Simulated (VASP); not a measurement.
# MgTe in VASP: single point with PBEsol

Aim: the single point of MgTe with PBEsol.

All numbers are computed with VASP 6.6.1; they aren't measurements. Logs are shortened: lines on timing, memory, paths and dates and some standing lists are left out, and cuts for length are marked.

**1. The cell of the first run**

The cell holds a slab with vacuum, 24 atoms: a = 4.553 Å, b = 6.439 Å, c = 38.041 Å, α = 90.00°, β = 90.00°, γ = 90.00°.

**2. Single point, PBEsol**

File INCAR:

```
SYSTEM = MgTe
PREC = Accurate ; ENCUT = 520
EDIFF = 1E-6 ; ISMEAR = -1
SIGMA = 0.05 ; LREAL = .False.
LASPH = .True. ; NELM = 120
ALGO = Normal ; ISIF = 2
LWAVE = .False. ; LCHARG = .True.
GGA = PS ; LELF = .True.
LVHAR = .True. ; NBANDS = 66
GGA_COMPAT = .False. ; NELMDL = -8
```

File KPOINTS:

```
Automatic mesh
0
Gamma
  6 4 1
  0 0 0
```

File POSCAR:

```
MgTe
1.0
    3.2194050000     -3.2194050000      0.0000000000
    0.0000000000      0.0000000000      6.4388090000
  -26.8991130000    -26.8991130000      0.0000000000
Mg Te
12 12
Direct
    0.0009860000      0.0088220000      0.6505680000
    0.0008410000      0.0054070000      0.4104270000
    0.0022120000      0.9347120000      0.1854180000
    0.0020320000      0.0130060000      0.7726640000
    0.0010540000      0.0057430000      0.5301990000
    0.0013760000      0.0077850000      0.2913570000
    0.5024570000      0.4357790000      0.8144820000
    0.5007450000      0.5059250000      0.5894700000
    0.5009900000      0.5080130000      0.3493130000
    0.5017460000      0.5086640000      0.7085310000
    0.5005600000      0.5055580000      0.4696830000
    0.5018590000      0.5120630000      0.2272310000
    0.0024440000      0.2359970000      0.8344710000
    0.0007700000      0.2557780000      0.5901500000
    0.0009610000      0.2578490000      0.3508470000
    0.0017390000      0.2562760000      0.7108620000
    0.0005680000      0.2554180000      0.4702470000
    0.0018520000      0.2611920000      0.2317340000
    0.5019670000      0.7621700000      0.7681420000
    0.5009950000      0.7555540000      0.5296170000
    0.5013870000      0.7553930000      0.2890220000
    0.5010280000      0.7586260000      0.6490300000
    0.5008070000      0.7553000000      0.4097070000
    0.5021970000      0.7349540000      0.1654150000
```

Potentials or basis: VASP PAW PBE potentials, release 64 (Mg, Te).

Launch:

```sh
$ cat potpaw_PBE.64/Mg/POTCAR potpaw_PBE.64/Te/POTCAR > POTCAR
$ mpirun -np 1 vasp_std > vasp.out
```

OUTCAR:

```text
SYSTEM = MgTe
   PREC = Accurate
   ENCUT = 520
   EDIFF = 1E-6
   ISMEAR = -1
   LREAL = .False.
   LASPH = .True.
   NELM = 120
   ISIF = 2
   GGA = PS
   NELMDL = -8

 ion  position               nearest neighbor table
   1  0.001  0.009  0.651-  22 2.79  22 2.79  16 2.79  14 2.79
   2  0.001  0.005  0.410-  17 2.79  23 2.79  23 2.79  15 2.79
   3  0.002  0.935  0.185-  24 2.72  24 2.72  18 2.74
   4  0.002  0.013  0.773-  13 2.75  19 2.80  19 2.80  16 2.83
   5  0.001  0.006  0.530-  20 2.79  20 2.79  17 2.79  14 2.79
   6  0.001  0.008  0.291-  15 2.78  18 2.79  21 2.80  21 2.80
   7  0.502  0.436  0.814-  13 2.72  13 2.72  19 2.74
   8  0.501  0.506  0.589-  20 2.79  14 2.79  14 2.79  22 2.79
   9  0.501  0.508  0.349-  15 2.79  15 2.79  21 2.79  23 2.80
  10  0.502  0.509  0.709-  22 2.78  19 2.79  16 2.80  16 2.80
  11  0.501  0.506  0.470-  17 2.79  17 2.79  20 2.79  23 2.79
  12  0.502  0.512  0.227-  24 2.75  18 2.80  18 2.80  21 2.82
  13  0.002  0.236  0.834-   7 2.72   7 2.72   4 2.75
  14  0.001  0.256  0.590-   8 2.79   8 2.79   5 2.79   1 2.79
  15  0.001  0.258  0.351-   6 2.78   2 2.79   9 2.79   9 2.79
  16  0.002  0.256  0.711-   1 2.79  10 2.80  10 2.80   4 2.83
  17  0.001  0.255  0.470-   2 2.79  11 2.79  11 2.79   5 2.79
  18  0.002  0.261  0.232-   3 2.74   6 2.79  12 2.80  12 2.80
  19  0.502  0.762  0.768-   7 2.74  10 2.79   4 2.80   4 2.80
  20  0.501  0.756  0.530-   8 2.79   5 2.79   5 2.79  11 2.79
  21  0.501  0.755  0.289-   9 2.79   6 2.80   6 2.80  12 2.82
  22  0.501  0.759  0.649-  10 2.78   1 2.79   8 2.79   1 2.79
  23  0.501  0.755  0.410-   2 2.79   2 2.79  11 2.79   9 2.80
  24  0.502  0.735  0.165-   3 2.72   3 2.72  12 2.75

  LATTYP: Found a simple orthorhombic cell.
 ALAT       =     4.5529262138
 B/A-ratio  =     1.4142133427
 C/A-ratio  =     8.3553057164

  Lattice vectors:

 A1 = (   3.2194050000,  -3.2194050000,   0.0000000000)
 A2 = (   0.0000000000,   0.0000000000,   6.4388090000)
 A3 = ( -26.8991130000, -26.8991130000,   0.0000000000)

Analysis of symmetry for initial positions (statically):
=====================================================================
 Subroutine PRICEL returns:
 Original cell was already a primitive cell.

 Routine SETGRP: Setting up the symmetry group for a
 simple orthorhombic supercell.

 Subroutine GETGRP returns: Found  1 space group operations
 (whereof  1 operations were pure point group operations)
 out of a pool of  8 trial point group operations.

The static configuration has the point symmetry C_1 .

Analysis of symmetry for dynamics (positions and initial velocities):
=====================================================================
 Subroutine PRICEL returns:
 Original cell was already a primitive cell.

 Routine SETGRP: Setting up the symmetry group for a
 simple orthorhombic supercell.

 Subroutine GETGRP returns: Found  1 space group operations
 (whereof  1 operations were pure point group operations)
 out of a pool of  8 trial point group operations.

The dynamic configuration has the point symmetry C_1 .

 Subroutine INISYM returns: Found  1 space group operations
 (whereof  1 operations are pure point group operations),
 and found     1 'primitive' translations

----------------------------------------------------------------------------------------

                                     Primitive cell

  volume of cell :    1115.1906

  direct lattice vectors                    reciprocal lattice vectors
     3.219405000 -3.219405000  0.000000000     0.155308201 -0.155308201  0.000000000
     0.000000000  0.000000000  6.438809000     0.000000000  0.000000000  0.155308225
   -26.899113000-26.899113000  0.000000000    -0.018587974 -0.018587974  0.000000000

  length of vectors
     4.552926214  6.438809000 38.041090420     0.219638965  0.155308225  0.026287364

  position of ions in fractional coordinates (direct lattice)
     0.000986000  0.008822000  0.650568000
     0.000841000  0.005407000  0.410427000
     0.002212000  0.934712000  0.185418000
     0.002032000  0.013006000  0.772664000
     0.001054000  0.005743000  0.530199000
     0.001376000  0.007785000  0.291357000
[... 16 lines left out ...]
     0.500807000  0.755300000  0.409707000
     0.502197000  0.734954000  0.165415000

  ion indices of the primitive-cell ions
   primitive index   ion index
                 1           1
                 2           2
                 3           3
                 4           4
                 5           5
                 6           6
[... 16 lines left out ...]
                23          23
                24          24

----------------------------------------------------------------------------------------

 KPOINTS: Automatic mesh

Automatic generation of k-mesh.
 Grid dimensions read from file:
 generate k-points for:    6    4    1

 Generating k-lattice:

  Cartesian coordinates                     Fractional coordinates (reciprocal lattice)
     0.025884700 -0.025884700  0.000000000     0.166666667  0.000000000  0.000000000
     0.000000000  0.000000000  0.038827056     0.000000000  0.250000000  0.000000000
    -0.018587974 -0.018587974  0.000000000     0.000000000  0.000000000  1.000000000

  Length of vectors
     0.036606494  0.038827056  0.026287364

  Shift w.r.t. Gamma in fractional coordinates (k-lattice)
     0.000000000  0.000000000  0.000000000

 Subroutine IBZKPT returns following result:
 ===========================================

 Found     14 irreducible k-points:

 Following reciprocal coordinates:
            Coordinates               Weight
  0.000000  0.000000  0.000000      1.000000
  0.166667  0.000000  0.000000      2.000000
  0.333333  0.000000  0.000000      2.000000
  0.500000  0.000000  0.000000      1.000000
  0.000000  0.250000  0.000000      2.000000
  0.166667  0.250000  0.000000      2.000000
  0.166667 -0.250000  0.000000      2.000000
  0.333333  0.250000  0.000000      2.000000
  0.333333 -0.250000  0.000000      2.000000
  0.500000  0.250000  0.000000      2.000000
  0.000000  0.500000  0.000000      1.000000
  0.166667  0.500000  0.000000      2.000000
  0.333333  0.500000  0.000000      2.000000
  0.500000  0.500000  0.000000      1.000000
   k-points           NKPTS =     14   k-points in BZ     NKDIM =     14   number of bands    NBANDS=     66
   number of dos      NEDOS =    301   number of ions     NIONS =     24
   total plane-waves  NPLWV = 497664
   dimension x,y,z NGX =    36 NGY =   48 NGZ =  288
   dimension x,y,z NGXF=    72 NGYF=   96 NGZF=  576
   ions per type =              12  12
   NGX,Y,Z   is equivalent  to a cutoff of  13.15, 12.39, 12.59 a.u.
   NGXF,Y,Z  is equivalent  to a cutoff of  26.29, 24.79, 25.17 a.u.
 SYSTEM =  MgTe
   PREC   = accura    normal or accurate (medium, high low for compatibility)
   ISTART =      0    job   : 0-new  1-cont  2-samecut
   ICHARG =      2    charge: 1-file 2-atom 10-const
   ISPIN  =      1    spin polarized calculation?
   LNONCOLLINEAR =      F non collinear calculations
   LSORBIT =      F    spin-orbit coupling
   LASPH  =      T    aspherical Exc in radial PAW
   ENCUT  =  520.0 eV  38.22 Ry    6.18 a.u.   8.47 11.97 70.73*2*pi/ulx,y,z
   NELM   =    120;   NELMIN=  2; NELMDL= -8     # of ELM steps
   EDIFF  = 0.1E-05   stopping-criterion for ELM
   LREAL  =      F    real-space projection
   EDIFFG = 0.1E-04   stopping-criterion for IOM
   NSW    =      0    number of steps for IOM
   IBRION =     -1    ionic relax: 0-MD 1-quasi-New 2-CG
   NFREE  =      0    steps in history (QN), initial steepest desc. (CG)
   ISIF   =      2    stress and relaxation
   ISYM   =      2    0-nonsym 1-usesym 2-fastsym
   POTIM  = 0.5000    time-step for ionic-motion
   TEBEG  =    0.0;   TEEND  =   0.0 temperature during run
   PSTRESS=    0.0 pullay stress
   NELECT =      96.0000    total number of electrons
   NUPDOWN=      -1.0000    fix difference up-down
   EMIN   =  10.00;   EMAX   =-10.00  energy-range for DOS
   EFERMI =   0.00;   METHOD = LEGACY
   ISMEAR =    -1;   SIGMA  =   0.05  broadening in eV -4-tet -1-fermi 0-gaus
   EFERMI_NEDOS =   21; number of points for ismear=-14 and -15
   IALGO  =     38    algorithm
   IMIX   =      4    mixing-type and parameters
     AMIX     =   0.40;   BMIX     =  1.00
     AMIX_MAG =   1.60;   BMIX_MAG =  1.00
  volume/ion in A,a.u.               =      46.47       313.57
  Fermi-wavevector in a.u.,A,eV,Ry     =   0.722851  1.365991  7.109231  0.522514
  Thomas-Fermi vector in A             =   1.812919
   LORBIT       =      0    0 simple, 1 ext, 2 COOP (PROOUT), +10 PAW based schemes
   GGA     = PS    functional components
   LHFCALC =     F    Hartree Fock is set to
   AEXX    =    0.0000 exact exchange contribution
   IVDW    =     0    specifies the selected vdW correction
   LEPSILON=     F    determine dielectric tensor
   LRPA    =     F    only Hartree local field effects (RPA)
 non-spin polarized calculation
  energy-cutoff  :      520.00
  volume of cell :     1115.19
 maximum number of plane-waves:     30096
 NGX is ok and might be reduce to    36

 number of electron      96.0000000 magnetization

 Free energy of the ion-electron system (eV)
  ---------------------------------------------------
  ext. energy  EPLUGINS =         0.00000000
  ---------------------------------------------------
  free energy    TOTEN  =       -81.36808279 eV

  energy without entropy =      -81.36808279  energy(sigma->0) =      -81.36808279

 E-fermi :   0.8241     XC(G=0):  -6.0718

 val. band max:       -0.3084937378   @ k =   0.0000   0.0000   0.0000
 cond. band min:       2.0970175606   @ k =   0.0000   0.0000   0.0000
 fundamental gap:      2.4055112984
 Fermi energy:         0.8241153509

 k-point     1 :       0.0000    0.0000    0.0000
  band No.  band energies     occupation
      1     -10.5394      2.00000
      2     -10.4793      2.00000
      3     -10.3816      2.00000
      4     -10.2562      2.00000
      5     -10.1094      2.00000
      6      -9.9572      2.00000
[... 871 lines left out ...]
     59       4.1299      0.00000
     60       4.1304      0.00000
 [bands above 60 left out]

------------------------ aborting loop because EDIFF is reached ----------------------------------------

  FORCE on cell =-STRESS in cart. coord.  units (eV):
  Direction    XX          YY          ZZ          XY          YZ          ZX
  --------------------------------------------------------------------------------------
  -------------------------------------------------------------------------------------
  Total       -0.4024074     -0.4061222     -0.3899188      0.3575491      0.0185551      0.0125061
  in kB       -0.5781325     -0.5834696     -0.5601904      0.5136853      0.0266578      0.0179673
  external PRESSURE =      -0.5739309 kB  Pullay stress =       0.0000000 kB

 VOLUME and BASIS-vectors are now :
 -----------------------------------------------------------------------------
  energy-cutoff  :      520.00
  volume of cell :     1115.19
      direct lattice vectors                 reciprocal lattice vectors
     3.219405000 -3.219405000  0.000000000     0.155308201 -0.155308201  0.000000000
     0.000000000  0.000000000  6.438809000     0.000000000  0.000000000  0.155308225
   -26.899113000-26.899113000  0.000000000    -0.018587974 -0.018587974  0.000000000

 POSITION                                       TOTAL-FORCE (eV/Angst)
 -----------------------------------------------------------------------------------
    -17.49653    -17.50288      0.05680         0.005372      0.003891      0.002875
    -11.03741    -11.04283      0.03481        -0.002552     -0.001846      0.003108
     -4.98046     -4.99470      6.01843         0.001218      0.001863     -0.013519
    -20.77743    -20.79052      0.08374         0.009989      0.011344     -0.003855
    -14.25849    -14.26528      0.03698        -0.002484     -0.000856      0.002123
     -7.83281     -7.84167      0.05013        -0.009243     -0.009479     -0.003242
[... 16 lines left out ...]
     -9.40845    -12.63306      4.86323         0.003594      0.002788      0.000169
     -2.83274     -6.06629      4.73223         0.010969      0.011655      0.001153
 -----------------------------------------------------------------------------------
    total drift:                               -0.000264      0.000248      0.003300

  FREE ENERGIE OF THE ION-ELECTRON SYSTEM (eV)
  ---------------------------------------------------
  free  energy   TOTEN  =       -81.3680827862 eV

  energy  without entropy=      -81.3680827861  energy(sigma->0) =      -81.36808279
```

Run time: 72 min. Hardware: 1 thread of Oxide Virtual Turin-like, shared host; peak memory 1.4 GiB.

What came out:

| Item | Value |
| --- | --- |
| Free energy | -81.3681 eV |
| Largest force | 0.017 eV/Å |
| Band gap on the k mesh | 2.41 eV |

Forces in eV/Å, atoms in the order of the input:
```
Mg   0.005  0.004  0.003
Mg  -0.003 -0.002  0.003
Mg   0.001  0.002 -0.014
Mg   0.010  0.011 -0.004
Mg  -0.002 -0.001  0.002
Mg  -0.009 -0.009 -0.003
Mg  -0.001  0.000 -0.013
Mg   0.002  0.001  0.003
Mg  -0.006 -0.005  0.004
Mg   0.010  0.010 -0.003
Mg   0.001  0.001  0.004
Mg  -0.010 -0.010 -0.005
Te  -0.012 -0.011  0.001
Te  -0.003 -0.004  0.001
Te   0.001  0.000 -0.001
Te  -0.007 -0.006  0.000
Te  -0.001 -0.002  0.002
Te  -0.003 -0.003  0.010
Te   0.003  0.001  0.009
Te   0.002  0.002  0.002
Te   0.007  0.007  0.001
Te   0.000  0.000 -0.002
Te   0.004  0.003  0.000
Te   0.011  0.012  0.001
```

Levels at points of the mesh, in eV from the valence-band top:
| k point | band 45 | band 46 | band 47 | band 48 | band 49 | band 50 | band 51 | band 52 |
| --- | --- | --- | --- | --- | --- | --- | --- | --- |
| (0.00, 0.00, 0.00) | -0.04 | -0.04 | -0.01 | 0.00 | 2.41 | 2.64 | 2.80 | 2.91 |
| (0.50, 0.00, 0.00) | -0.55 | -0.55 | -0.24 | -0.24 | 2.54 | 2.54 | 2.93 | 2.93 |
| (0.00, 0.50, 0.00) | -0.31 | -0.31 | -0.20 | -0.20 | 3.21 | 3.21 | 3.36 | 3.36 |
| (0.50, 0.50, 0.00) | -0.41 | -0.41 | -0.19 | -0.19 | 3.21 | 3.21 | 3.48 | 3.48 |

Caveat: there is no dipole correction, which matters where the two faces differ; the PAW data sets were made with another functional, which shifts forces and pressure a little; spin-orbit coupling is left out, which moves the levels of the heavy elements.
